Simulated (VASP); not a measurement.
A run of VASP 6.6.1 is set up as follows.

The input INCAR:

```
SYSTEM = Cr
ALGO = Fast ; DIPOL = 0.5 0.5 0.500
EDIFF = 1E-6 ; ENCUT = 520
GGA = PS ; IDIPOL = 3
ISIF = 2 ; ISMEAR = 0
LASPH = .True. ; LCHARG = .False.
LDIPOL = .True. ; LREAL = .False.
LWAVE = .False. ; NBANDS = 45
NELM = 60 ; PREC = Accurate
SIGMA = 0.1
```

File KPOINTS:

```
k-points
0
Gamma
  15 15 1
  0 0 0
```

Contents of POSCAR:

```
Cr
1.0
    2.5301037415      0.0000000000      0.0000000000
   -1.2650518707      2.1911341143      0.0000000000
    0.0000000000      0.0000000000     25.3291052715
Cr
6
Direct
    0.6666666667      0.3333333333      0.2957900836
    0.3333333333      0.6666666667      0.3783702886
    0.0000000000      0.0000000000      0.4598514727
    0.6666666667      0.3333333333      0.5401485592
    0.3333333333      0.6666666667      0.6216296861
    0.0000000000      0.0000000000      0.7042099098
```

Potentials or basis: VASP PAW PBE potentials, release 64 (Cr_pv).

The run is started by

```sh
$ cat potpaw_PBE.64/Cr_pv/POTCAR > POTCAR
$ mpirun -np 1 vasp_std > vasp.out
```

Problem. Estimate the band gap on the k mesh.

Solution. Zero (band 36 reaches 3.36 eV, above the bottom of band 37 at 2.11 eV).

Problem. Predict the largest force.

Solution. 0.022 eV/Å.

Forces in eV/Å, atoms in the order of the input:
```
Cr   0.000  0.000  0.022
Cr   0.000  0.000  0.006
Cr   0.000  0.000 -0.008
Cr   0.000  0.000  0.008
Cr   0.000  0.000 -0.006
Cr   0.000  0.000 -0.022
```

Caveat: the PAW data sets were made with another functional, which shifts forces and pressure a little; the run has no spin polarisation. Spin polarisation is off, so any magnetic state and its effect on volume and gap are missing.

Time and hardware: the PBEsol single point behind this (6 atoms in its input) took 5.8 min of wall time on one MPI rank of Intel Xeon Platinum 8375C (Ice Lake). The host was shared with other jobs, which can slow a run.
